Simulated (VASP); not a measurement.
**MgF2: electric field gradients with PBEsol**

MgF2:

```xyz
6
Lattice="4.6391 0.0000 0.0000 0.0000 4.6391 0.0000 0.0000 0.0000 3.0622" Properties=species:S:1:pos:R:3 pbc="T T T"
Mg    0.0000    0.0000    0.0000
Mg    2.3195    2.3195    1.5311
F     1.4075    1.4075    0.0000
F     0.9121    3.7270    1.5311
F     3.2316    3.2316    0.0000
F     3.7270    0.9121    1.5311
```

```yaml
Program: VASP 6.6.1
Task: electric field gradients
Functional: PBEsol
Potentials_or_basis: VASP PAW PBE potentials, release 64 (Mg, F)
Cutoff: 520 eV
k_mesh: 6 × 6 × 10
Occupations: gaussian, width 0.05 eV
Spin: no spin polarisation
Dipole_correction: no
Further_INCAR_settings: ALGO = Normal; EDIFF = 1e-08; NBANDS = 25
```

```json
{
  "Pressure": "-0.8 GPa",
  "Band gap on the k mesh": "6.86 eV",
  "Largest electric field gradient by atom": "Mg +6.4; F -49.0 V/Å²"
}
```

Levels at points of the mesh, in eV from the valence-band top:
```
           k point  band 13  band 14  band 15  band 16  band 17  band 18  band 19  band 20
(0.00, 0.00, 0.00)    -0.74    -0.32    -0.32     0.00     6.86    11.98    11.98    13.47
(0.50, 0.00, 0.00)    -0.98    -0.98    -0.38    -0.38     9.27     9.27    13.23    13.23
(0.50, 0.50, 0.00)    -0.95    -0.95    -0.77    -0.77    10.97    10.97    11.05    11.05
(0.00, 0.00, 0.50)    -1.15    -1.15    -0.86    -0.86    11.59    11.59    14.67    14.67
(0.50, 0.00, 0.50)    -0.73    -0.73    -0.66    -0.66    12.48    12.48    13.21    13.21
(0.50, 0.50, 0.50)    -0.60    -0.60    -0.48    -0.48    13.05    13.05    13.07    13.07
```

Electric field gradients, principal values (V/Å²):
```tsv
atom	least	middle	greatest (by size)
1 Mg	-1.156	-5.245	6.401
2 Mg	-1.156	-5.245	6.401
3 F	16.333	32.672	-49.005
4 F	16.333	32.672	-49.005
5 F	16.333	32.672	-49.005
6 F	16.333	32.672	-49.005
```

Run time: 110 s on 1 thread of Oxide Virtual Turin-like Processor, with other jobs on the host, peak memory 0.19 GiB.

Caveat: without QUAD_EFG the Cq values of the log hold for a quadrupole moment of 1 mb, not for the nuclei; the PAW data sets were made with another functional, which shifts forces and pressure a little. A k mesh can miss the band edges.
